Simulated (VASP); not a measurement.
# SiC (P6_3mc) in VASP: notebook, part 2 of 2

VASP 6.6.1. The steps go on from the part before.

## Step 4: Relaxation of the atoms, r2SCAN

This run uses another cell than the first one, of 10.49 Å³/atom.

POSCAR reads:

```
SiC
1.0
    3.0907129695      0.0000000000      0.0000000000
   -1.5453564847      2.6766359474      0.0000000000
    0.0000000000      0.0000000000      5.0734579059
Si C
2 2
Direct
    0.3333333333      0.6666666667      0.0045985930
    0.6666666667      0.3333333333      0.5045985930
    0.3333333333      0.6666666667      0.3804014070
    0.6666666667      0.3333333333      0.8804014070
```

INCAR.step1 reads:

```
ALGO = Normal
EDIFF = 1E-5
EDIFFG = -0.01
ENCUT = 580
GGA = PE
GGA_COMPAT = F
IBRION = 2
ISMEAR = 0
LASPH = T
LCHARG = F
LREAL = F
LWAVE = T
NELM = 120
NELMIN = 4
NSW = 100
PREC = Accurate
SIGMA = 0.01
```

INCAR.step2 reads:

```
ALGO = Normal
EDIFF = 1E-7
EDIFFG = -0.002
ENCUT = 580
GGA_COMPAT = F
IBRION = 2
ISIF = 2
ISMEAR = 0
ISTART = 1
LASPH = T
LCHARG = F
LMIXTAU = T
LREAL = F
LWAVE = F
METAGGA = R2SCAN
NELM = 120
NELMIN = 4
NSW = 50
PREC = Accurate
SIGMA = 0.01
```

KPOINTS reads:

```
k-points
0
Gamma
  8 8 6
```

Potentials or basis: VASP PAW PBE potentials, release 64 (Si, C).

Run with:

```sh
cat potpaw_PBE.64/Si/POTCAR potpaw_PBE.64/C/POTCAR > POTCAR
cp INCAR.step1 INCAR
mpirun -np 1 vasp_std > vasp.out
cp INCAR.step2 INCAR
mpirun -np 1 vasp_std > vasp.out
```

OUTCAR:

```text
EDIFF = 1E-7
   EDIFFG = -0.002
   ENCUT = 580
   IBRION = 2
   ISIF = 2
   ISMEAR = 0
   ISTART = 1
   LASPH = T
   LREAL = F
   METAGGA = R2SCAN
   NELM = 120
   NELMIN = 4
   NSW = 50
   PREC = Accurate

 ion  position               nearest neighbor table
   1  0.333  0.667  0.005-   4 1.89   4 1.89   4 1.89   3 1.91   2 3.10   2 3.10   2 3.10   2 3.10
                             2 3.10   2 3.10
   2  0.667  0.333  0.505-   3 1.89   3 1.89   3 1.89   4 1.91   1 3.10   1 3.10   1 3.10   1 3.10
                             1 3.10   1 3.10
   3  0.333  0.667  0.380-   2 1.89   2 1.89   2 1.89   1 1.91
   4  0.667  0.333  0.880-   1 1.89   1 1.89   1 1.89   2 1.91

  LATTYP: Found a hexagonal cell.
 ALAT       =     3.0907129695
 C/A-ratio  =     1.6415170079

  Lattice vectors:

[... 282 lines left out ...]
      3      -0.9288      2.00000
      4       6.5986      2.00000
      5       6.5986      2.00000
      6       7.8658      2.00000
      7       7.9765      2.00000
      8       7.9765      2.00000
      9      13.2211      0.00000
     10      14.5829      0.00000
     11      15.0723      0.00000
     12      15.0723      0.00000
[... 331 lines left out ...]
 k-point    24 :       0.3750   -0.0000    0.3333
  band No.  band energies     occupation
      1      -5.4283      2.00000
      2      -4.1314      2.00000
      3       0.1769      2.00000
      4       1.4299      2.00000
      5       3.8326      2.00000
      6       5.1654      2.00000
      7       6.1313      2.00000
      8       6.2010      2.00000
      9      11.5209      0.00000
     10      12.3870      0.00000
     11      14.1850      0.00000
     12      15.7609      0.00000

 [... further k-points ...]

------------------------ aborting loop because EDIFF is reached ----------------------------------------

  FORCE on cell =-STRESS in cart. coord.  units (eV):
  Direction    XX          YY          ZZ          XY          YZ          ZX
  --------------------------------------------------------------------------------------
  -------------------------------------------------------------------------------------
  Total       -0.9525040     -0.9525040     -0.9332126     -0.0000000      0.0000000      0.0000000
  in kB      -36.3601251    -36.3601251    -35.6237076     -0.0000000      0.0000000      0.0000000
  external PRESSURE =     -36.1146526 kB  Pullay stress =       0.0000000 kB
[... 19 lines left out ...]
  FREE ENERGIE OF THE ION-ELECTRON SYSTEM (eV)
  ---------------------------------------------------
  free  energy   TOTEN  =       -38.6322656951 eV

  energy  without entropy=      -38.6322656951  energy(sigma->0) =      -38.63226570

 reached required accuracy - stopping structural energy minimisation
```

OUTCAR.step1:

```text
EDIFF = 1E-5
   EDIFFG = -0.01
   ENCUT = 580
   GGA = PE
   IBRION = 2
   ISMEAR = 0
   LASPH = T
   LREAL = F
   NELM = 120
   NELMIN = 4
[... 594 lines left out ...]
     -0.00000      1.78442      1.92995        -0.000000      0.000000      0.001736
      1.54536      0.89221      4.46668         0.000000      0.000000      0.001736
 -----------------------------------------------------------------------------------
    total drift:                               -0.000000      0.000000      0.000074

  FREE ENERGIE OF THE ION-ELECTRON SYSTEM (eV)
  ---------------------------------------------------
  free  energy   TOTEN  =       -30.1107039168 eV

  energy  without entropy=      -30.1107039168  energy(sigma->0) =      -30.11070392

 reached required accuracy - stopping structural energy minimisation
```

It took 2.2 min on 1 thread of Oxide Virtual Turin-like, shared host; peak memory 0.14 GiB.

What came out:

* Free energy: -38.6323 eV
* Energy gained by relaxing: 0.0 meV/atom
* Ionic steps: 3
* Pressure after relaxing: -3.6 GPa
* Band gap on the k mesh: 2.93 eV (least direct gap 4.45 eV)

Final structure:
```cif
data_structure
_symmetry_space_group_name_H-M 'P 1'
_symmetry_Int_Tables_number 1
_cell_length_a 3.0907
_cell_length_b 3.0907
_cell_length_c 5.0735
_cell_angle_alpha 90.000
_cell_angle_beta 90.000
_cell_angle_gamma 120.000
_cell_volume 41.97
loop_
_atom_site_label
_atom_site_type_symbol
_atom_site_fract_x
_atom_site_fract_y
_atom_site_fract_z
_atom_site_occupancy
Si1 Si 0.33333 0.66667 0.00457 1
Si2 Si 0.66667 0.33333 0.50457 1
C1 C 0.33333 0.66667 0.38043 1
C2 C 0.66667 0.33333 0.88043 1
```

Caveat: the PAW data sets were made with another functional, which shifts forces and pressure a little. r2SCAN opens gaps a little over a GGA but as a rule still falls short of measured ones.

## Step 5: Summary

| cell | gap on the mesh (eV) | pressure (GPa) |
| --- | --- | --- |
| atoms relaxed from a = 3.075, b = 3.075, c = 5.023 Å, angles 90.0, 90.0, 120.0°, 4 atoms | 2.95 | 0.8 |
| atoms relaxed from a = 3.075, b = 3.075, c = 5.073 Å, angles 90.0, 90.0, 120.0°, 4 atoms | 2.89 | -1.4 |
| atoms relaxed from a = 3.091, b = 3.091, c = 5.073 Å, angles 90.0, 90.0, 120.0°, 4 atoms | 2.93 | -3.6 |

Alike in all rows: task relaxation of the atoms; level r2SCAN; potentials or basis VASP PAW PBE potentials, release 64 (Si, C); no spin polarisation; k mesh 8 × 8 × 6; cutoff (eV) 580; smearing gaussian 0.01 eV.

Caveats: the PAW data sets were made with another functional, which shifts forces and pressure a little.

Absolute energies hang on the potentials; compare differences alone.
